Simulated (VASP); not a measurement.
# KCl (I4/mmm) in VASP: further runs

Runs on KCl. Level: PBEsol. Tasks: single point.

Program: VASP 6.6.1. These are calculated values, not measurements. Logs are shortened: lines on timing, memory, paths and dates and some standing lists are left out, and cuts for length are marked.

### Step 1. The cell of the first run

Symmetry: I4/mmm, No. 139, tetragonal system. Conventional cell: a = 4.392 Å, b = 4.392 Å, c = 6.261 Å, α = 90.00°, β = 90.00°, γ = 90.00°. Within 4.1 Å of K (site symmetry 4/mmm) lie 6 Cl at 3.11 to 3.13 Å. Cl (site symmetry 4/mmm) has 6 K at 3.11 to 3.13 Å within 4.1 Å.

### Step 2. Single point, PBEsol (in-plane strain -0.005)

Input file INCAR:

```
PREC = Accurate
ENCUT = 500
EDIFF = 1E-6
ISMEAR = 0
SIGMA = 0.01
LREAL = False
LASPH = True
NELM = 120
ALGO = Normal
ISIF = 2
LWAVE = False
LCHARG = False
GGA = PS
NBANDS = 15
GGA_COMPAT = False
```

Input file KPOINTS:

```
Automatic mesh
0
Gamma
  6 6 6
```

Input file POSCAR:

```
KCl
1.0
    3.1056711932      3.1056711932      0.0000000000
   -3.1056711932      3.1056711932      0.0000000000
    0.0000000000      3.1056711932      3.1306414139
K Cl
1 1
Direct
    0.0000000000      0.0000000000      0.0000000000
    0.5000000000      0.5000000000      0.0000000000
```

Potentials or basis: VASP PAW PBE potentials, release 64 (K_sv, Cl).

On the command line:

```bash
$ cat potpaw_PBE.64/K_sv/POTCAR potpaw_PBE.64/Cl/POTCAR > POTCAR
$ mpirun -np 1 vasp_std > vasp.out
```

OUTCAR:

```text
PREC = Accurate
   ENCUT = 500
   EDIFF = 1E-6
   ISMEAR = 0
   LREAL = False
   LASPH = True
   NELM = 120
   ISIF = 2
   GGA = PS

 ion  position               nearest neighbor table
   1  0.000  0.000  0.000-   2 3.11   2 3.11   2 3.11   2 3.11   2 3.13   2 3.13
   2  0.500  0.500  0.000-   1 3.11   1 3.11   1 3.11   1 3.11   1 3.13   1 3.13

  LATTYP: Found a body centered tetragonal cell.
 ALAT       =     4.3920823217
 C/A-ratio  =     1.4255841237

  Lattice vectors:

 A1 = (   3.1056711932,   0.0000000000,  -3.1306414139)
 A2 = (  -3.1056711932,   0.0000000000,  -3.1306414139)
 A3 = (   0.0000000000,   3.1056711932,   3.1306414139)

Analysis of symmetry for initial positions (statically):
=====================================================================
 Subroutine PRICEL returns:
 Original cell was already a primitive cell.

 Routine SETGRP: Setting up the symmetry group for a
 body centered tetragonal supercell.

 Subroutine GETGRP returns: Found 16 space group operations
 (whereof 16 operations were pure point group operations)
 out of a pool of 16 trial point group operations.

The static configuration has the point symmetry D_4h.

Analysis of symmetry for dynamics (positions and initial velocities):
=====================================================================
 Subroutine PRICEL returns:
 Original cell was already a primitive cell.

 Routine SETGRP: Setting up the symmetry group for a
 body centered tetragonal supercell.

 Subroutine GETGRP returns: Found 16 space group operations
 (whereof 16 operations were pure point group operations)
 out of a pool of 16 trial point group operations.

The dynamic configuration has the point symmetry D_4h.

 Subroutine INISYM returns: Found 16 space group operations
 (whereof 16 operations are pure point group operations),
 and found     1 'primitive' translations

----------------------------------------------------------------------------------------

                                     Primitive cell

  volume of cell :      60.3913

  direct lattice vectors                    reciprocal lattice vectors
     3.105671193  3.105671193  0.000000000     0.160995794  0.160995794 -0.159711680
    -3.105671193  3.105671193  0.000000000    -0.160995794  0.160995794 -0.159711680
     0.000000000  3.105671193  3.130641414     0.000000000  0.000000000  0.319423360

  length of vectors
     4.392082322  4.392082322  4.409774283     0.278113488  0.278113488  0.319423360

  position of ions in fractional coordinates (direct lattice)
     0.000000000  0.000000000  0.000000000
     0.500000000  0.500000000  0.000000000

  ion indices of the primitive-cell ions
   primitive index   ion index
                 1           1
                 2           2

----------------------------------------------------------------------------------------

 KPOINTS: Automatic mesh

Automatic generation of k-mesh.
 Grid dimensions read from file:
 generate k-points for:    6    6    6

 Generating k-lattice:

  Cartesian coordinates                     Fractional coordinates (reciprocal lattice)
     0.026832632  0.026832632 -0.026618613     0.166666667  0.000000000  0.000000000
    -0.026832632  0.026832632 -0.026618613     0.000000000  0.166666667  0.000000000
     0.000000000  0.000000000  0.053237227     0.000000000  0.000000000  0.166666667

  Length of vectors
     0.046352248  0.046352248  0.053237227

  Shift w.r.t. Gamma in fractional coordinates (k-lattice)
     0.000000000  0.000000000  0.000000000

 Subroutine IBZKPT returns following result:
 ===========================================

 Found     30 irreducible k-points:

 Following reciprocal coordinates:
            Coordinates               Weight
  0.000000  0.000000  0.000000      1.000000
  0.166667  0.000000  0.000000      8.000000
  0.333333  0.000000  0.000000      8.000000
  0.500000  0.000000  0.000000      4.000000
  0.166667  0.166667  0.000000      8.000000
  0.333333  0.166667  0.000000     16.000000
[... 16 lines left out ...]
 -0.333333 -0.333333  0.166667      4.000000
 -0.166667 -0.333333  0.166667     16.000000
 [... further k-points ...]
   k-points           NKPTS =     30   k-points in BZ     NKDIM =     30   number of bands    NBANDS=     15
   number of dos      NEDOS =    301   number of ions     NIONS =      2
   total plane-waves  NPLWV =  32768
   dimension x,y,z NGX =    32 NGY =   32 NGZ =   32
   dimension x,y,z NGXF=    64 NGYF=   64 NGZF=   64
   ions per type =               1   1
   NGX,Y,Z   is equivalent  to a cutoff of  12.11, 12.11, 12.06 a.u.
   NGXF,Y,Z  is equivalent  to a cutoff of  24.22, 24.22, 24.13 a.u.
 SYSTEM =  unknown system
   PREC   = accura    normal or accurate (medium, high low for compatibility)
   ISTART =      0    job   : 0-new  1-cont  2-samecut
   ICHARG =      2    charge: 1-file 2-atom 10-const
   ISPIN  =      1    spin polarized calculation?
   LNONCOLLINEAR =      F non collinear calculations
   LSORBIT =      F    spin-orbit coupling
   LASPH  =      T    aspherical Exc in radial PAW
   ENCUT  =  500.0 eV  36.75 Ry    6.06 a.u.   8.01  8.01  8.04*2*pi/ulx,y,z
   NELM   =    120;   NELMIN=  2; NELMDL= -5     # of ELM steps
   EDIFF  = 0.1E-05   stopping-criterion for ELM
   LREAL  =      F    real-space projection
   EDIFFG = 0.1E-04   stopping-criterion for IOM
   NSW    =      0    number of steps for IOM
   IBRION =     -1    ionic relax: 0-MD 1-quasi-New 2-CG
   NFREE  =      0    steps in history (QN), initial steepest desc. (CG)
   ISIF   =      2    stress and relaxation
   ISYM   =      2    0-nonsym 1-usesym 2-fastsym
   POTIM  = 0.5000    time-step for ionic-motion
   TEBEG  =    0.0;   TEEND  =   0.0 temperature during run
   PSTRESS=    0.0 pullay stress
   NELECT =      16.0000    total number of electrons
   NUPDOWN=      -1.0000    fix difference up-down
   EMIN   =  10.00;   EMAX   =-10.00  energy-range for DOS
   EFERMI =   0.00;   METHOD = LEGACY
   ISMEAR =     0;   SIGMA  =   0.01  broadening in eV -4-tet -1-fermi 0-gaus
   EFERMI_NEDOS =   21; number of points for ismear=-14 and -15
   IALGO  =     38    algorithm
   IMIX   =      4    mixing-type and parameters
     AMIX     =   0.40;   BMIX     =  1.00
     AMIX_MAG =   1.60;   BMIX_MAG =  1.00
  volume/ion in A,a.u.               =      30.20       203.77
  Fermi-wavevector in a.u.,A,eV,Ry     =   1.051453  1.986959 15.041981  1.105554
  Thomas-Fermi vector in A             =   2.186497
   LORBIT       =      0    0 simple, 1 ext, 2 COOP (PROOUT), +10 PAW based schemes
   GGA     = PS    functional components
   LHFCALC =     F    Hartree Fock is set to
   AEXX    =    0.0000 exact exchange contribution
   IVDW    =     0    specifies the selected vdW correction
   LEPSILON=     F    determine dielectric tensor
   LRPA    =     F    only Hartree local field effects (RPA)
 non-spin polarized calculation
 Gauss-broadening in eV      SIGMA  =   0.01
  energy-cutoff  :      500.00
  volume of cell :       60.39
 maximum number of plane-waves:      1552
   NGX = 17   NGY = 17   NGZ = 17

 number of electron      15.9999999 magnetization

 Free energy of the ion-electron system (eV)
  ---------------------------------------------------
  ext. energy  EPLUGINS =         0.00000000
  ---------------------------------------------------
  free energy    TOTEN  =        -7.02231777 eV

  energy without entropy =       -7.02231777  energy(sigma->0) =       -7.02231777

 E-fermi :  -1.6527     XC(G=0):  -7.8557

 val. band max:       -1.7780447776   @ k =   0.0000   0.0000   0.0000
 cond. band min:       3.3417580394   @ k =   0.0000   0.0000   0.0000
 fundamental gap:      5.1198028170
 Fermi energy:        -1.6526717679

 k-point     1 :       0.0000    0.0000    0.0000
  band No.  band energies     occupation
      1     -28.7504      2.00000
      2     -13.9087      2.00000
      3     -12.2778      2.00000
      4     -12.2778      2.00000
      5     -12.2772      2.00000
      6      -1.7845      2.00000
      7      -1.7780      2.00000
      8      -1.7780      2.00000
      9       3.3418      0.00000
     10       6.4881      0.00000
     11       6.5424      0.00000
     12       6.5424      0.00000
     13       7.4106      0.00000
     14       7.4487      0.00000
     15      11.0695      0.00000

 k-point     2 :       0.1667    0.0000    0.0000
  band No.  band energies     occupation
      1     -28.7472      2.00000
      2     -13.9627      2.00000
      3     -12.2804      2.00000
      4     -12.2801      2.00000
      5     -12.2088      2.00000
      6      -2.1240      2.00000
      7      -1.8774      2.00000
      8      -1.8742      2.00000
      9       4.0032      0.00000
     10       6.3403      0.00000
     11       6.8672      0.00000
     12       6.8993      0.00000
     13       7.8041      0.00000
     14       7.8466      0.00000
     15      12.0659      0.00000

 k-point     3 :       0.3333    0.0000    0.0000
  band No.  band energies     occupation
      1     -28.7406      2.00000
      2     -14.0601      2.00000
      3     -12.2864      2.00000
      4     -12.2846      2.00000
      5     -12.0808      2.00000
      6      -2.6835      2.00000
      7      -2.0562      2.00000
      8      -2.0550      2.00000
      9       5.2327      0.00000
     10       6.4390      0.00000
     11       7.8477      0.00000
     12       7.8716      0.00000
     13       8.7952      0.00000
     14       8.8503      0.00000
     15      11.2074      0.00000

 k-point     4 :       0.5000    0.0000    0.0000
  band No.  band energies     occupation
      1     -28.7373      2.00000
      2     -14.1046      2.00000
      3     -12.2894      2.00000
      4     -12.2867      2.00000
      5     -12.0205      2.00000
      6      -2.9235      2.00000
      7      -2.1407      2.00000
      8      -2.1406      2.00000
      9       5.7302      0.00000
     10       6.8249      0.00000
     11       8.7920      0.00000
     12       8.8043      0.00000
     13       9.5964      0.00000
     14       9.6676      0.00000
     15      10.3594      0.00000
[... 307 lines left out ...]
 k-point    22 :      -0.1667    0.5000    0.1667
  band No.  band energies     occupation
      1     -28.7365      2.00000
      2     -13.9767      2.00000
      3     -12.3485      2.00000
      4     -12.3180      2.00000
      5     -12.1590      2.00000
      6      -2.6002      2.00000
      7      -2.1272      2.00000
      8      -2.1084      2.00000
      9       5.6247      0.00000
     10       6.0347      0.00000
     11       8.1422      0.00000
     12       8.8352      0.00000
     13       8.9569      0.00000
     14       9.2598      0.00000
     15      10.1678      0.00000

 k-point    23 :      -0.3333   -0.3333    0.1667
  band No.  band energies     occupation
      1     -28.7335      2.00000
      2     -13.8790      2.00000
      3     -12.4199      2.00000
      4     -12.3672      2.00000
      5     -12.2186      2.00000
      6      -2.3828      2.00000
      7      -2.2456      2.00000
      8      -2.1678      2.00000
      9       5.3495      0.00000
     10       7.1275      0.00000
     11       7.3263      0.00000
     12       8.4418      0.00000
     13       9.2544      0.00000
     14      10.0237      0.00000
     15      10.6406      0.00000

 k-point    24 :      -0.1667   -0.3333    0.1667
  band No.  band energies     occupation
      1     -28.7345      2.00000
      2     -13.9600      2.00000
      3     -12.3675      2.00000
      4     -12.3470      2.00000
      5     -12.1524      2.00000
      6      -2.5520      2.00000
      7      -2.2514      2.00000
      8      -2.1674      2.00000
      9       6.0994      0.00000
     10       6.3538      0.00000
     11       8.0061      0.00000
     12       8.2718      0.00000
     13       9.4944      0.00000
     14      10.1476      0.00000
     15      10.2150      0.00000

 [... further k-points ...]

------------------------ aborting loop because EDIFF is reached ----------------------------------------

  FORCE on cell =-STRESS in cart. coord.  units (eV):
  Direction    XX          YY          ZZ          XY          YZ          ZX
  --------------------------------------------------------------------------------------
  -------------------------------------------------------------------------------------
  Total        0.1082132      0.1082132     -0.0085997      0.0000000      0.0000000      0.0000000
  in kB        2.8708895      2.8708895     -0.2281490      0.0000000      0.0000000      0.0000000
  external PRESSURE =       1.8378767 kB  Pullay stress =       0.0000000 kB

 VOLUME and BASIS-vectors are now :
 -----------------------------------------------------------------------------
  energy-cutoff  :      500.00
  volume of cell :       60.39
      direct lattice vectors                 reciprocal lattice vectors
     3.105671193  3.105671193  0.000000000     0.160995794  0.160995794 -0.159711680
    -3.105671193  3.105671193  0.000000000    -0.160995794  0.160995794 -0.159711680
     0.000000000  3.105671193  3.130641414     0.000000000  0.000000000  0.319423360

 POSITION                                       TOTAL-FORCE (eV/Angst)
 -----------------------------------------------------------------------------------
      0.00000      0.00000      0.00000         0.000000      0.000000      0.000000
      0.00000      3.10567      0.00000        -0.000000     -0.000000      0.000000
 -----------------------------------------------------------------------------------
    total drift:                                0.000000     -0.000000     -0.000000

  FREE ENERGIE OF THE ION-ELECTRON SYSTEM (eV)
  ---------------------------------------------------
  free  energy   TOTEN  =        -7.0223177701 eV

  energy  without entropy=       -7.0223177701  energy(sigma->0) =       -7.02231777
```

Wall time 33 s (1 thread of AMD EPYC 7R13, shared host); peak memory 0.18 GiB.

What came out:

| Item | Value |
| --- | --- |
| Free energy | -7.0223 eV |
| Pressure | 0.2 GPa |
| Band gap on the k mesh | 5.12 eV |

Stress tensor (GPa, compression positive):
```
 0.29  0.00  0.00
 0.00  0.29  0.00
 0.00  0.00 -0.02
```

Caveat: the cell differs from its parent crystal (in-plane strain -0.005); the PAW data sets were made with another functional, which shifts forces and pressure a little.

### Step 3. Single point, PBEsol (in-plane strain +0.005, then relaxed in part)

Input file INCAR:

```
SYSTEM = KCl
PREC = Accurate
ENCUT = 500
EDIFF = 1E-6
ISMEAR = 0
SIGMA = 0.01
LREAL = .False.
LASPH = .True.
NELM = 120
ALGO = Normal
ISIF = 2
LWAVE = .False.
LCHARG = .False.
GGA = PS
NBANDS = 15
GGA_COMPAT = .False.
```

Input file KPOINTS:

```
Automatic mesh
0
Gamma
  6 6 6
  0 0 0
```

Input file POSCAR:

```
KCl
1.0
    3.1368839690      3.1368839690      0.0000000000
   -3.1368839690      3.1368839690      0.0000000000
    0.0000000000      3.1368839690      3.1142902947
K Cl
1 1
Direct
    0.0000000000      0.0000000000      0.0000000000
    0.5000000000      0.5000000000      0.0000000000
```

Potentials or basis: VASP PAW PBE potentials, release 64 (K_sv, Cl).

On the command line:

```bash
$ cat potpaw_PBE.64/K_sv/POTCAR potpaw_PBE.64/Cl/POTCAR > POTCAR
$ mpirun -np 1 vasp_std > vasp.out
```

Wall time 29 s (1 thread of AMD EPYC 7R13, shared host); peak memory 0.18 GiB.

The run converged. Its results:

```yaml
Free_energy: -7.0229 eV
Pressure: -0.1 GPa
Band_gap_on_the_k_mesh: 5.07 eV
```

Stress tensor (GPa, compression positive):
```
-0.18  0.00  0.00
 0.00 -0.18  0.00
 0.00  0.00  0.08
```

Levels at points of the mesh, in eV from the valence-band top:
| k point | band 5 | band 6 | band 7 | band 8 | band 9 | band 10 | band 11 | band 12 |
| --- | --- | --- | --- | --- | --- | --- | --- | --- |
| (0.00, 0.00, 0.00) | -10.54 | -0.01 | -0.01 | 0.00 | 5.07 | 8.28 | 8.28 | 8.33 |
| (0.50, 0.00, 0.00) | -10.29 | -1.12 | -0.35 | -0.35 | 7.47 | 8.55 | 10.52 | 10.53 |
| (0.50, 0.50, 0.00) | -10.59 | -0.69 | -0.23 | -0.23 | 6.38 | 8.29 | 9.98 | 10.21 |
| (0.00, 0.00, 0.50) | -10.60 | -0.68 | -0.24 | -0.24 | 6.37 | 8.30 | 10.02 | 10.23 |

Caveat: the cell differs from its parent crystal (in-plane strain +0.005, then relaxed in part); the PAW data sets were made with another functional, which shifts forces and pressure a little.
